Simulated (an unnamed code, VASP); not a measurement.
# Two plane-wave programs on MoSeO

POSCAR

```
MoSeO
1.0
    3.0577182490      0.0000000000      0.0000000000
   -1.5288591245      2.6480616812      0.0000000000
    0.0000000000      0.0000000000     30.1549739584
Mo O Se
1 1 1
Direct
    0.3333333333      0.6666666667      0.3056664753
    0.6666666667      0.3333333333      0.3422271503
    0.6666666667      0.3333333333      0.2474810491
```

The input INCAR.step1:

```
PREC = Accurate
ENCUT = 520
ISMEAR = 0
SIGMA = 0.01
LREAL = F
LASPH = T
NELM = 80
LDIPOL = T
IDIPOL = 3
DIPOL = 0.5 0.5 0.298
NBANDS = 20
GGA = PE
ALGO = Normal
EDIFF = 1E-4
LWAVE = T
LCHARG = F
```

The input INCAR.step2:

```
PREC = Accurate
ENCUT = 520
EDIFF = 1E-6
ISMEAR = 0
SIGMA = 0.01
LREAL = F
LASPH = T
NELM = 80
ALGO = Normal
ISIF = 2
LWAVE = F
LCHARG = F
LDIPOL = T
IDIPOL = 3
DIPOL = 0.5 0.5 0.298
METAGGA = R2SCAN
LMIXTAU = T
NBANDS = 20
ISTART = 1
```

KPOINTS

```
regular mesh
0
Gamma
  12 12 1
```

Input for the unnamed code:

```yaml
crystal:
  lattice:
    - [3.057718249, 0.0, 0.0]
    - [-1.5288591245, 2.6480616812, 0.0]
    - [0.0, 0.0, 30.1549739584]
  atoms:
    - { symbol: Mo, position: [0.3333333333, 0.6666666667, 0.3056664753] }
    - { symbol: O, position: [0.6666666667, 0.3333333333, 0.3422271503] }
    - { symbol: Se, position: [0.6666666667, 0.3333333333, 0.2474810491] }
  periodic: [true, true, false]
kpoints:
  mp_grid: { grid: [12, 12, 1] }
  band_path:
    path: [[0.0, 0.0, 0.0], [0.5, 0.0, 0.0], [0.3333333333, 0.3333333333, 0.0]]
    npoints: 1
hamiltonian:
  xc: r2scan
scf:
  occupations: { method: fixed }
  n_extra_bands: 4
output:
  forces: true
  stress: true
  eigenvalues: true
```

Alike in both runs: task single point; functional r2SCAN; k mesh 12 × 12 × 1; no spin polarisation.

|  | VASP | unnamed code |
| --- | --- | --- |
| version | VASP 6.6.1 | unnamed code |
| potentials or method | VASP PAW PBE potentials, release 64 (Mo_sv, O, Se) | plane waves, PAW |
| plane-wave cutoff (eV) | 520 | 500 |
| occupations | gaussian, width 0.01 eV | fixed |
| valence electrons in the cell | 26 | 36 |

The unnamed code gave:

```
gap on the k mesh at the Fermi level (eV) : 0.87
rms of the force components (eV/Å)        : 0.001
```

Problem. Estimate VASP's values.

Solution. gap on the k mesh at the Fermi level (eV): 0.88; rms of the force components (eV/Å): 0.028.

VASP's potentials were made for PBE, not for r2SCAN. Atom by atom the forces differ by 0.029 eV/Å (rms over components). VASP's potentials hold 26 valence electrons a cell and the unnamed code's 36, so a difference there can come from the potentials and not from the codes.

Time and hardware:

|  | unnamed code | VASP |
| --- | --- | --- |
| wall time | 4.1 s | not given |
| run on | 4 threads | 1 core |
| processor | AMD EPYC 9R45 (Zen 5) | Intel Xeon 6975P-C (Granite Rapids) |
| launch command | `dft run input.yaml --threads 4 --pin off --max-ram 5529MiB --backend cpu --events-out ev --progress --plain --runs-dir out` | `mpirun -np 1 vasp_std > vasp.out` |

Each run was timed once on a shared host, so it is rough. A time includes anything else that the run computed. The unnamed code was a development build. These times show the scale of the cost.
